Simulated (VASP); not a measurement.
# Ge3H4 in VASP: notebook

Runs on Ge3H4. Level: PBEsol. Tasks: single point, relaxation of the atoms.

Everything below comes from runs of VASP 6.6.1. Logs are shortened: lines on timing, memory, paths and dates and some standing lists are left out, and cuts for length are marked.

### Step 1. The cell of the first run

The cell holds a wire or tube with vacuum around it, 14 atoms: a = 19.400 Å, b = 19.400 Å, c = 4.013 Å, α = 90.00°, β = 90.00°, γ = 90.00°.

### Step 2. Single point, PBEsol

Input file INCAR:

```
ALGO = Normal ; EDIFF = 1E-6
ENCUT = 520 ; GGA = PS
ISIF = 2 ; ISMEAR = -1
LASPH = True ; LCHARG = True
LELF = True ; LREAL = False
LVHAR = True ; LWAVE = False
NBANDS = 59 ; NELM = 100
PREC = Accurate ; SIGMA = 0.05
```

Input file KPOINTS:

```
k-points
0
Gamma
  1 1 8
```

Input file POSCAR:

```
Ge3H4
1.0
   13.7178720000    -13.7178720000      0.0000000000
    0.0000000000      0.0000000000     19.4000000000
   -2.8377960000     -2.8377960000      0.0000000000
Ge H
6 8
Direct
    0.5000710000      0.5651220000      0.5019280000
    0.5003810000      0.4942540000      0.0019090000
    0.6164330000      0.3572020000      0.5019800000
    0.6052070000      0.4261490000      0.0019770000
    0.3842940000      0.3568060000      0.5018780000
    0.3958440000      0.4257030000      0.0018780000
    0.4355800000      0.6118010000      0.5020230000
    0.5640380000      0.6125190000      0.5021220000
    0.5599640000      0.3013010000      0.5019880000
    0.6869360000      0.3202560000      0.5020180000
    0.6652150000      0.4787340000      0.0020520000
    0.3134670000      0.3204750000      0.5017750000
    0.4402980000      0.3004570000      0.5017440000
    0.3357650000      0.4782180000      0.0021300000
```

Potentials or basis: VASP PAW PBE potentials, release 64 (Ge_d, H).

Run with:

```
> cat potpaw_PBE.64/Ge_d/POTCAR potpaw_PBE.64/H/POTCAR > POTCAR
> mpirun -np 1 vasp_std > vasp.out
```

OUTCAR:

```text
EDIFF = 1E-6
   ENCUT = 520
   GGA = PS
   ISIF = 2
   ISMEAR = -1
   LASPH = True
   LREAL = False
   NELM = 100
   PREC = Accurate

 ion  position               nearest neighbor table
   1  0.500  0.565  0.502-   7 1.54   8 1.54   2 2.43   2 2.43
   2  0.500  0.494  0.002-   4 2.43   6 2.43   1 2.43   1 2.43
   3  0.616  0.357  0.502-   9 1.54  10 1.54   4 2.42   4 2.42
   4  0.605  0.426  0.002-  11 1.55   3 2.42   3 2.42   2 2.43
   5  0.384  0.357  0.502-  13 1.54  12 1.54   6 2.42   6 2.42
   6  0.396  0.426  0.002-  14 1.55   5 2.42   5 2.42   2 2.43
   7  0.436  0.612  0.502-   1 1.54
   8  0.564  0.613  0.502-   1 1.54
   9  0.560  0.301  0.502-   3 1.54
  10  0.687  0.320  0.502-   3 1.54
  11  0.665  0.479  0.002-   4 1.55
  12  0.313  0.320  0.502-   5 1.54
  13  0.440  0.300  0.502-   5 1.54
  14  0.336  0.478  0.002-   6 1.55

  LATTYP: Found a simple tetragonal cell.
 ALAT       =    19.4000006293
 C/A-ratio  =     0.2068685289

  Lattice vectors:

 A1 = (  13.7178720000, -13.7178720000,   0.0000000000)
 A2 = (   0.0000000000,   0.0000000000,  19.4000000000)
 A3 = (  -2.8377960000,  -2.8377960000,   0.0000000000)

Analysis of symmetry for initial positions (statically):
=====================================================================
 Subroutine PRICEL returns:
 Original cell was already a primitive cell.

 Routine SETGRP: Setting up the symmetry group for a
 simple tetragonal supercell.

 Subroutine GETGRP returns: Found  1 space group operations
 (whereof  1 operations were pure point group operations)
 out of a pool of 16 trial point group operations.

The static configuration has the point symmetry C_1 .

Analysis of symmetry for dynamics (positions and initial velocities):
=====================================================================
 Subroutine PRICEL returns:
 Original cell was already a primitive cell.

 Routine SETGRP: Setting up the symmetry group for a
 simple tetragonal supercell.

 Subroutine GETGRP returns: Found  1 space group operations
 (whereof  1 operations were pure point group operations)
 out of a pool of 16 trial point group operations.

The dynamic configuration has the point symmetry C_1 .

 Subroutine INISYM returns: Found  1 space group operations
 (whereof  1 operations are pure point group operations),
 and found     1 'primitive' translations

----------------------------------------------------------------------------------------

                                     Primitive cell

  volume of cell :    1510.4267

  direct lattice vectors                    reciprocal lattice vectors
    13.717872000-13.717872000  0.000000000     0.036448802 -0.036448802  0.000000000
     0.000000000  0.000000000 19.400000000     0.000000000  0.000000000  0.051546392
    -2.837796000 -2.837796000  0.000000000    -0.176193074 -0.176193074  0.000000000

  length of vectors
    19.400000629 19.400000000  4.013249590     0.051546390  0.051546392  0.249174635

  position of ions in fractional coordinates (direct lattice)
     0.500071000  0.565122000  0.501928000
     0.500381000  0.494254000  0.001909000
     0.616433000  0.357202000  0.501980000
     0.605207000  0.426149000  0.001977000
     0.384294000  0.356806000  0.501878000
     0.395844000  0.425703000  0.001878000
     0.435580000  0.611801000  0.502023000
     0.564038000  0.612519000  0.502122000
     0.559964000  0.301301000  0.501988000
     0.686936000  0.320256000  0.502018000
     0.665215000  0.478734000  0.002052000
     0.313467000  0.320475000  0.501775000
     0.440298000  0.300457000  0.501744000
     0.335765000  0.478218000  0.002130000

  ion indices of the primitive-cell ions
   primitive index   ion index
                 1           1
                 2           2
                 3           3
                 4           4
                 5           5
                 6           6
                 7           7
                 8           8
                 9           9
                10          10
                11          11
                12          12
                13          13
                14          14

----------------------------------------------------------------------------------------

 KPOINTS: k-points

Automatic generation of k-mesh.
 Grid dimensions read from file:
 generate k-points for:    1    1    8

 Generating k-lattice:

  Cartesian coordinates                     Fractional coordinates (reciprocal lattice)
     0.036448802 -0.036448802  0.000000000     1.000000000  0.000000000  0.000000000
     0.000000000  0.000000000  0.051546392     0.000000000  1.000000000  0.000000000
    -0.022024134 -0.022024134  0.000000000     0.000000000  0.000000000  0.125000000

  Length of vectors
     0.051546390  0.051546392  0.031146829

  Shift w.r.t. Gamma in fractional coordinates (k-lattice)
     0.000000000  0.000000000  0.000000000

 Subroutine IBZKPT returns following result:
 ===========================================

 Found      5 irreducible k-points:

 Following reciprocal coordinates:
            Coordinates               Weight
  0.000000  0.000000  0.000000      1.000000
  0.000000  0.000000  0.125000      2.000000
  0.000000  0.000000  0.250000      2.000000
  0.000000  0.000000  0.375000      2.000000
  0.000000  0.000000  0.500000      1.000000
   k-points           NKPTS =      5   k-points in BZ     NKDIM =      5   number of bands    NBANDS=     59
   number of dos      NEDOS =    301   number of ions     NIONS =     14
   total plane-waves  NPLWV = 622080
   dimension x,y,z NGX =   144 NGY =  144 NGZ =   30
   dimension x,y,z NGXF=   288 NGYF=  288 NGZF=   60
   ions per type =               6   8
   NGX,Y,Z   is equivalent  to a cutoff of  12.34, 12.34, 12.43 a.u.
   NGXF,Y,Z  is equivalent  to a cutoff of  24.68, 24.68, 24.85 a.u.
 SYSTEM =  unknown system
   PREC   = accura    normal or accurate (medium, high low for compatibility)
   ISTART =      0    job   : 0-new  1-cont  2-samecut
   ICHARG =      2    charge: 1-file 2-atom 10-const
   ISPIN  =      1    spin polarized calculation?
   LNONCOLLINEAR =      F non collinear calculations
   LSORBIT =      F    spin-orbit coupling
   LASPH  =      T    aspherical Exc in radial PAW
   ENCUT  =  520.0 eV  38.22 Ry    6.18 a.u.  36.07 36.07  7.46*2*pi/ulx,y,z
   NELM   =    100;   NELMIN=  2; NELMDL= -5     # of ELM steps
   EDIFF  = 0.1E-05   stopping-criterion for ELM
   LREAL  =      F    real-space projection
   EDIFFG = 0.1E-04   stopping-criterion for IOM
   NSW    =      0    number of steps for IOM
   IBRION =     -1    ionic relax: 0-MD 1-quasi-New 2-CG
   NFREE  =      0    steps in history (QN), initial steepest desc. (CG)
   ISIF   =      2    stress and relaxation
   ISYM   =      2    0-nonsym 1-usesym 2-fastsym
   POTIM  = 0.5000    time-step for ionic-motion
   TEBEG  =    0.0;   TEEND  =   0.0 temperature during run
   PSTRESS=    0.0 pullay stress
   NELECT =      92.0000    total number of electrons
   NUPDOWN=      -1.0000    fix difference up-down
   EMIN   =  10.00;   EMAX   =-10.00  energy-range for DOS
   EFERMI =   0.00;   METHOD = LEGACY
   ISMEAR =    -1;   SIGMA  =   0.05  broadening in eV -4-tet -1-fermi 0-gaus
   EFERMI_NEDOS =   21; number of points for ismear=-14 and -15
   IALGO  =     38    algorithm
   IMIX   =      4    mixing-type and parameters
     AMIX     =   0.40;   BMIX     =  1.00
     AMIX_MAG =   1.60;   BMIX_MAG =  1.00
  volume/ion in A,a.u.               =     107.89       728.06
  Fermi-wavevector in a.u.,A,eV,Ry     =   0.644126  1.217222  5.645036  0.414898
  Thomas-Fermi vector in A             =   1.711352
   LORBIT       =      0    0 simple, 1 ext, 2 COOP (PROOUT), +10 PAW based schemes
   GGA     = PS    functional components
   LHFCALC =     F    Hartree Fock is set to
   AEXX    =    0.0000 exact exchange contribution
   IVDW    =     0    specifies the selected vdW correction
   LEPSILON=     F    determine dielectric tensor
   LRPA    =     F    only Hartree local field effects (RPA)
 non-spin polarized calculation
  energy-cutoff  :      520.00
  volume of cell :     1510.43
 maximum number of plane-waves:     40739
   NGX = 73   NGY = 73   NGZ = 15

 number of electron      91.9999966 magnetization

 Free energy of the ion-electron system (eV)
  ---------------------------------------------------
  ext. energy  EPLUGINS =         0.00000000
  ---------------------------------------------------
  free energy    TOTEN  =       -54.07784418 eV

  energy without entropy =      -54.07784418  energy(sigma->0) =      -54.07784418

 E-fermi :  -3.1515     XC(G=0):  -1.6314

 val. band max:       -4.2792260156   @ k =   0.0000   0.0000   0.0000
 cond. band min:      -1.9799271146   @ k =   0.0000   0.0000   0.0000
 fundamental gap:      2.2992989010
 Fermi energy:        -3.1514958833

 k-point     1 :       0.0000    0.0000    0.0000
  band No.  band energies     occupation
      1     -27.9596      2.00000
      2     -27.9590      2.00000
      3     -27.9552      2.00000
      4     -27.9503      2.00000
      5     -27.9355      2.00000
      6     -27.8968      2.00000
[... 50 lines left out ...]
     57       0.8555      0.00000
     58       1.0003      0.00000

 k-point     2 :       0.0000    0.0000    0.1250
  band No.  band energies     occupation
      1     -27.9720      2.00000
      2     -27.9654      2.00000
      3     -27.9504      2.00000
      4     -27.9498      2.00000
      5     -27.9396      2.00000
      6     -27.8953      2.00000
[... 50 lines left out ...]
     57       0.9748      0.00000
     58       1.0637      0.00000

 k-point     3 :       0.0000    0.0000    0.2500
  band No.  band energies     occupation
      1     -27.9831      2.00000
      2     -27.9742      2.00000
      3     -27.9511      2.00000
      4     -27.9491      2.00000
      5     -27.9442      2.00000
      6     -27.8997      2.00000
[... 50 lines left out ...]
     57       1.3093      0.00000
     58       1.3760      0.00000

 k-point     4 :       0.0000    0.0000    0.3750
  band No.  band energies     occupation
      1     -27.9857      2.00000
      2     -27.9777      2.00000
      3     -27.9524      2.00000
      4     -27.9502      2.00000
      5     -27.9404      2.00000
      6     -27.9111      2.00000
[... 50 lines left out ...]
     57       1.6577      0.00000
     58       1.7289      0.00000

 k-point     5 :       0.0000    0.0000    0.5000
  band No.  band energies     occupation
      1     -27.9844      2.00000
      2     -27.9780      2.00000
      3     -27.9561      2.00000
      4     -27.9487      2.00000
      5     -27.9303      2.00000
      6     -27.9221      2.00000
[... 50 lines left out ...]
     57       1.7411      0.00000
     58       1.9855      0.00000
 [bands above 58 left out]

------------------------ aborting loop because EDIFF is reached ----------------------------------------

  FORCE on cell =-STRESS in cart. coord.  units (eV):
  Direction    XX          YY          ZZ          XY          YZ          ZX
  --------------------------------------------------------------------------------------
  -------------------------------------------------------------------------------------
  Total       -0.3741689     -0.3757078     -0.2627262     -0.0695806      0.0107943      0.0005636
  in kB       -0.3968977     -0.3985302     -0.2786855     -0.0738072      0.0114500      0.0005979
  external PRESSURE =      -0.3580378 kB  Pullay stress =       0.0000000 kB

 VOLUME and BASIS-vectors are now :
 -----------------------------------------------------------------------------
  energy-cutoff  :      520.00
  volume of cell :     1510.43
      direct lattice vectors                 reciprocal lattice vectors
    13.717872000-13.717872000  0.000000000     0.036448802 -0.036448802  0.000000000
     0.000000000  0.000000000 19.400000000     0.000000000  0.000000000  0.051546392
    -2.837796000 -2.837796000  0.000000000    -0.176193074 -0.176193074  0.000000000

 POSITION                                       TOTAL-FORCE (eV/Angst)
 -----------------------------------------------------------------------------------
      5.43554     -8.28428     10.96337        -0.001317     -0.000917      0.028393
      6.85875     -6.86958      9.58853         0.000859     -0.002998      0.011351
      7.03163     -9.88067      6.92972        -0.001513      0.000435     -0.038057
      8.29654     -8.30776      8.26729         0.016999     -0.018061      0.008032
      3.84747     -6.69592      6.92204         0.000043      0.001400     -0.037047
      5.42481     -5.43547      8.25864        -0.021358      0.017342      0.009872
      4.55059     -7.39987     11.86894         0.013774     -0.012453     -0.017091
      6.31248     -9.16232     11.88287        -0.011970      0.014228     -0.018541
      6.25697     -9.10605      5.84524         0.018242     -0.017525      0.021484
      7.99868    -10.84792      6.21297        -0.017252      0.018427      0.018980
      9.11951     -9.13116      9.28744        -0.010369      0.011740     -0.012900
      2.87617     -5.72404      6.21722         0.018966     -0.018944      0.017813
      4.61610     -7.46380      5.82887        -0.017220      0.016449      0.019628
      4.59994     -4.61203      9.27743         0.012118     -0.009121     -0.011918
 -----------------------------------------------------------------------------------
    total drift:                               -0.005702     -0.007518     -0.008069

  FREE ENERGIE OF THE ION-ELECTRON SYSTEM (eV)
  ---------------------------------------------------
  free  energy   TOTEN  =       -54.0778441753 eV

  energy  without entropy=      -54.0778441753  energy(sigma->0) =      -54.07784418
```

Wall time 42 min (1 thread of Intel Xeon 8259CL, shared host); peak memory 1.3 GiB.

What came out:

```
Free energy            : -54.0778 eV
Largest force          : 0.038 eV/Å
Band gap on the k mesh : 2.30 eV
```

Forces in eV/Å, atoms in the order of the input:
```
Ge  -0.001 -0.001  0.028
Ge   0.001 -0.003  0.011
Ge  -0.002  0.000 -0.038
Ge   0.017 -0.018  0.008
Ge   0.000  0.001 -0.037
Ge  -0.021  0.017  0.010
H    0.014 -0.012 -0.017
H   -0.012  0.014 -0.019
H    0.018 -0.018  0.021
H   -0.017  0.018  0.019
H   -0.010  0.012 -0.013
H    0.019 -0.019  0.018
H   -0.017  0.016  0.020
H    0.012 -0.009 -0.012
```

Levels at points of the mesh, in eV from the valence-band top:
| k point | band 44 | band 45 | band 46 | band 47 | band 48 | band 49 |
| --- | --- | --- | --- | --- | --- | --- |
| (0.00, 0.00, 0.00) | -1.02 | -0.50 | 0.00 | 2.30 | 2.43 | 2.43 |
| (0.00, 0.00, 0.50) | -2.17 | -1.75 | -1.65 | 3.16 | 3.45 | 3.67 |

Caveat: the PAW data sets were made with another functional, which shifts forces and pressure a little.

### Step 3. Relaxation of the atoms, PBEsol

Input file INCAR:

```
PREC = Accurate
ENCUT = 520
EDIFF = 1E-6
ISMEAR = -1
SIGMA = 0.05
LREAL = F
LASPH = T
NELM = 60
ALGO = Normal
ISIF = 2
LWAVE = F
LCHARG = F
GGA = PS
IBRION = 2
NSW = 100
EDIFFG = -0.03
KPAR = 2
```

Input file KPOINTS:

```
regular mesh
0
Gamma
  1 1 8
```

Input file POSCAR:

```
Ge3H4
1.0
   13.7178720000    -13.7178720000      0.0000000000
    0.0000000000      0.0000000000     19.4000000000
   -2.8377960000     -2.8377960000      0.0000000000
Ge H
6 8
Direct
    0.4999320000      0.5727230000      0.4992960000
    0.5016440000      0.5003400000      0.9998350000
    0.6037340000      0.3530730000      0.4970990000
    0.6034530000      0.4275170000      0.9970340000
    0.3969670000      0.3518440000      0.4940730000
    0.3953830000      0.4263230000      0.0046680000
    0.4325570000      0.6207620000      0.5054540000
    0.5661040000      0.6204720000      0.5023040000
    0.5362500000      0.3063270000      0.5066700000
    0.6703260000      0.3071090000      0.5000890000
    0.6717980000      0.4748600000      0.0083370000
    0.3300450000      0.3081220000      0.5005880000
    0.4642440000      0.3048220000      0.5070040000
    0.3310550000      0.4747030000      0.0049500000
```

Potentials or basis: VASP PAW PBE potentials, release 64 (Ge_d, H).

Run with:

```
> cat potpaw_PBE.64/Ge_d/POTCAR potpaw_PBE.64/H/POTCAR > POTCAR
> mpirun -np 4 vasp_std > vasp.out
```

It took 71 min on 4 MPI ranks of Intel Xeon Platinum 8488C (Sapphire Rapids), shared host; peak memory 0.9 GiB.

Results (log left out):

* Free energy: -54.0747 eV
* Energy gained by relaxing: 30.3 meV/atom
* Ionic steps: 37
* Largest force after relaxing: 0.030 eV/Å
* Band gap on the k mesh: 2.29 eV

Forces on the atoms (eV/Å):
```
Ge   0.007  0.007 -0.028
Ge  -0.015 -0.005  0.023
Ge   0.007 -0.018  0.001
Ge   0.001  0.008  0.009
Ge  -0.008  0.023 -0.005
Ge   0.011 -0.026 -0.009
H    0.019 -0.021  0.001
H   -0.020  0.020  0.003
H    0.018 -0.019  0.002
H    0.009  0.001  0.008
H   -0.010  0.008 -0.022
H    0.003  0.002  0.010
H   -0.019  0.017  0.005
H   -0.003  0.003  0.000
```

The path:
| step | energy change (eV) | largest force (eV/Å) | pressure (GPa) |
| --- | --- | --- | --- |
| 1 | 0.0000 | 0.9417 | -0.39 |
| 2 | -0.1758 | 0.6195 | -0.25 |
| 3 | -0.1886 | 0.7852 | -0.19 |
| 4 | -0.2822 | 0.3524 | -0.10 |
| 5 | -0.3013 | 0.5208 | -0.03 |
| 6 | -0.3247 | 0.2411 | 0.01 |
| 7 | -0.3248 | 0.2384 | 0.00 |
| 8 | -0.3322 | 0.1634 | 0.00 |
| 9 | -0.3335 | 0.2004 | 0.00 |
| 10 | -0.3386 | 0.1812 | 0.00 |
| 11 | -0.3519 | 0.1876 | -0.01 |
| 12 | -0.3697 | 0.2341 | -0.03 |
| 13 | -0.3712 | 0.6231 | -0.07 |
| 14 | -0.3761 | 0.4443 | -0.05 |
| 15 | -0.3838 | 0.3284 | -0.05 |
| 16 | -0.3954 | 0.2316 | -0.05 |
| 17 | -0.3957 | 0.2716 | -0.05 |
| 18 | -0.4009 | 0.1772 | -0.05 |
| 19 | -0.4055 | 0.1568 | -0.04 |
| 20 | -0.4024 | 0.4739 | -0.02 |
| 21 | -0.4063 | 0.2250 | -0.03 |
| 22 | -0.4120 | 0.1129 | -0.03 |
| 23 | -0.4145 | 0.1203 | -0.02 |
| 24 | -0.4173 | 0.1028 | -0.01 |
| 25 | -0.4189 | 0.1406 | -0.01 |
| 26 | -0.4191 | 0.1724 | -0.01 |
| 27 | -0.4211 | 0.0641 | 0.00 |
| 28 | -0.4214 | 0.0455 | 0.00 |
| 29 | -0.4214 | 0.0556 | 0.00 |
| 30 | -0.4219 | 0.0359 | 0.00 |
| 31 | -0.4221 | 0.0538 | 0.00 |
| 32 | -0.4227 | 0.0398 | -0.01 |
| 33 | -0.4231 | 0.0467 | -0.02 |
| 34 | -0.4232 | 0.0716 | -0.02 |
| 35 | -0.4235 | 0.0479 | -0.03 |
| 36 | -0.4237 | 0.0402 | -0.04 |
| 37 | -0.4238 | 0.0297 | -0.03 |

Final structure:
```
Ge H
1.0
    13.71787  -13.71787    0.00000
     0.00000    0.00000   19.40000
    -2.83780   -2.83780    0.00000
Ge H
6 8
Cartesian
  5.4350 -8.2845 10.9782
  6.8609 -6.8709 9.5994
  7.0078 -9.8547 6.9260
  8.2972 -8.3067 8.2700
  3.8729 -6.7223 6.9182
  5.4287 -5.4388 8.2611
  4.5470 -7.3954 11.8754
  6.3150 -9.1651 11.8914
  6.2053 -9.0520 5.8851
  7.9503 -10.8061 6.1615
  9.1252 -9.1341 9.2825
  2.9153 -5.7691 6.1737
  4.6651 -7.5123 5.8599
  4.5995 -4.6089 9.2681
```

Levels at points of the mesh, in eV from the valence-band top:
| k point | band 44 | band 45 | band 46 | band 47 | band 48 | band 49 |
| --- | --- | --- | --- | --- | --- | --- |
| (0.00, 0.00, 0.00) | -1.03 | -0.50 | 0.00 | 2.29 | 2.43 | 2.43 |
| (0.00, 0.00, 0.50) | -2.18 | -1.75 | -1.64 | 3.17 | 3.44 | 3.68 |

Caveat: the PAW data sets were made with another functional, which shifts forces and pressure a little.
